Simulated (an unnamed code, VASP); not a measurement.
## Ga in VASP and in the unnamed code

```
CELL_PARAMETERS angstrom
-1.44612 1.44612 2.29587
1.44612 -1.44612 2.29587
1.44612 1.44612 -2.29587
ATOMIC_POSITIONS crystal
Ga 0.00000 0.00000 0.00000
```

Change from the starting cell: strain +0.030 along x and y, +0.030 along z, atoms carried along.

Alike in both runs: task single point; functional r2SCAN; k mesh 24 × 24 × 24; occupations gaussian, width 0.15 eV; no spin polarisation.

```csv
,VASP,unnamed code
version,VASP 6.6.1,unnamed code
potentials or method,"VASP PAW PBE potentials, release 64 (Ga_d)","scalar-relativistic, plane waves, PAW"
plane-wave cutoff (eV),520,500
valence electrons in the cell,13,13
```

The unnamed code gave:

```
gap on the k mesh at the Fermi level (eV)                     : none
pressure (GPa)                                                : -3.6
traceless stress, the component that is largest in VASP (GPa) : 0.09
```

Q: Estimate VASP's values.

A: gap on the k mesh at the Fermi level (eV): none; pressure (GPa): -3.5; traceless stress, the component that is largest in VASP (GPa): 0.07.

VASP's potentials were made for PBE, not for r2SCAN. A gap of «none» marks a metal or a gap that the smearing closes. With one functional, cell and mesh, what is left measures potentials, basis and numerics.

Time and hardware:

|  | VASP | unnamed code |
| --- | --- | --- |
| wall time | not given | 29 s |
| run on | 1 core | 1 thread |
| processor | Intel Xeon 8259CL | Arm Neoverse V1 |
| launch command | `mpirun -np 1 vasp_std > vasp.out` | `dft run input.yaml --threads 1 --pin off --max-ram 2560MiB --backend cpu --events-out ev --progress --plain --runs-dir out` |

Each time is that of a single run on a host shared with other jobs, which can slow it. A time includes anything else that the run computed. The unnamed code was a development build.
